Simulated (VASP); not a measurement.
Here is a VASP 6.6.1 calculation.

INCAR

```
  PREC = Accurate
  ENCUT = 500
  EDIFF = 1E-6
  ISMEAR = 0
  SIGMA = 0.2
  LREAL = F
  LASPH = T
  NELM = 120
  ALGO = Normal
  ISIF = 2
  LWAVE = F
  LCHARG = T
  GGA = PE
  LELF = T
  LVHAR = T
  NBANDS = 51
  GGA_COMPAT = F
```

The input KPOINTS:

```
regular mesh
0
Gamma
  4 4 3
```

The input POSCAR:

```
SiPdRu5
1.0
    3.6793162062      0.0000000000      0.0000000000
    0.0000000000      3.6793162062      0.0000000000
    0.0000000000      0.0000000000      7.7350781440
Si Ru Pd
1 5 1
Direct
    0.0000000000      0.0000000000      0.0000000000
    0.0000000000      0.5000000000      0.2518911635
    0.0000000000      0.5000000000      0.7481088365
    0.5000000000      0.0000000000      0.2518911635
    0.5000000000      0.0000000000      0.7481088365
    0.5000000000      0.5000000000      0.0000000000
    0.0000000000      0.0000000000      0.5000000000
```

Potentials or basis: VASP PAW PBE potentials, release 64 (Si, Ru_pv, Pd).

Run with:

```console
$ cat potpaw_PBE.64/Si/POTCAR potpaw_PBE.64/Ru_pv/POTCAR potpaw_PBE.64/Pd/POTCAR > POTCAR
$ mpirun -np 1 vasp_std > vasp.out
```

Task: Estimate the pressure.

Result: -0.3 GPa.

Task: What does it give for the band gap on the k mesh?

Result: Zero (bands 42 and 43 overlap by 1.73 eV).

Task: What does it give for the largest force?

Result: 0.019 eV/Å.

Forces on the atoms (eV/Å):
```
Si   0.000  0.000  0.000
Ru   0.000  0.000  0.019
Ru   0.000  0.000 -0.019
Ru   0.000  0.000  0.019
Ru   0.000  0.000 -0.019
Ru   0.000  0.000  0.000
Pd   0.000  0.000  0.000
```

Caveat: the k points lie up to 0.43 Å⁻¹ apart, too coarse for converged energies and pressures of a metal.

Cost: the PBE single point behind this (7 atoms in its input) needed 1.8 min of wall time on one MPI rank of Intel Xeon (Emerald Rapids). The host was shared with other jobs, which can slow a run.
